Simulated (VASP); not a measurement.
A run of VASP 6.6.1 is set up as follows.

The input INCAR:

```
  PREC = Accurate
  ENCUT = 520
  EDIFF = 1E-7
  ISMEAR = 0
  SIGMA = 0.1
  LREAL = False
  LASPH = True
  NELM = 60
  ALGO = Fast
  ISIF = 2
  LWAVE = False
  LCHARG = False
  GGA = PE
  NBANDS = 20
```

File KPOINTS:

```
Automatic mesh
0
Gamma
  12 12 12
```

Contents of POSCAR:

```
K
1.0
    1.8490389194      1.0675431178      8.9955933056
   -1.8490389194      1.0675431178      8.9955933056
    0.0000000000     -2.1350862357      8.9955933056
K
3
Direct
    0.0000000000      0.0000000000      0.0000000000
    0.7777576819      0.7777576819      0.7777576819
    0.2222423181      0.2222423181      0.2222423181
```

Potentials or basis: VASP PAW PBE potentials, release 64 (K_sv).

Launch:

```sh
$ cat potpaw_PBE.64/K_sv/POTCAR > POTCAR
$ mpirun -np 1 vasp_std > vasp.out
```

(1) Predict the pressure.

(2) Predict the band gap on the k mesh.

Results:

(1) 10.1 GPa.

(2) zero (an odd number of electrons rules out a gap without spin polarisation).

Caveat: the cell stands under pressure.

The PBE single point behind this (3 atoms in its input) needed 31 min of wall time on one MPI rank of Intel Xeon 6975P-C (Granite Rapids). The host was shared, so the time is rough.
